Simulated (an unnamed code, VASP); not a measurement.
## MoS2: VASP beside the unnamed code

```
CELL_PARAMETERS angstrom
3.14073 0.00000 0.00000
-1.57036 2.71995 0.06120
0.00000 0.63031 28.01391
ATOMIC_POSITIONS crystal
Mo 0.66667 0.33333 0.00000
Mo 0.33333 0.66667 0.77553
Mo 0.33333 0.66667 0.22447
S 0.33333 0.66667 0.05566
S 0.66667 0.33333 0.83120
S 0.66667 0.33333 0.28008
S 0.33333 0.66667 0.94434
S 0.66667 0.33333 0.71992
S 0.66667 0.33333 0.16880
```

Change from the starting cell: strain +0.0450 x Voigt [0, 0, 0, 1, 0, 0], atoms carried along.

Alike in both runs: task single point; functional PBEsol; k mesh 12 × 12 × 1; occupations gaussian, width 0.05 eV; no spin polarisation.

|  | VASP | unnamed code |
| --- | --- | --- |
| version | VASP 6.6.1 | unnamed code |
| potentials or method | VASP PAW PBE potentials, release 64 (Mo_sv, S) | scalar-relativistic, plane waves, PAW |
| plane-wave cutoff (eV) | 520 | 420 |
| valence electrons in the cell | 78 | 78 |

```tsv
	VASP	unnamed code	unnamed code less VASP
gap on the k mesh at the Fermi level (eV)	1.19	1.17	-0.014
least direct gap on the mesh (eV)	1.75	1.75	-0.005
rms of the force components (eV/Å)	0.316	0.317	+0.0004
```

VASP's potentials were made for PBE, not for PBEsol. Atom by atom the forces differ by 0.001 eV/Å (rms over components). The functional is the same, so the differences come from potentials, cutoffs and numerics.

Cost of the runs:

- unnamed code: 40 s of wall time on 2 threads of an Intel Xeon at 2.5 GHz (Skylake/Cascade Lake), started by `dft run input.yaml --threads 2 --pin off --max-ram 5120MiB --backend cpu --events-out ev --progress --plain --runs-dir out`.

Each time is that of a single run on a shared host, so it is rough. A time includes anything else that the run computed. The unnamed code was a development build.
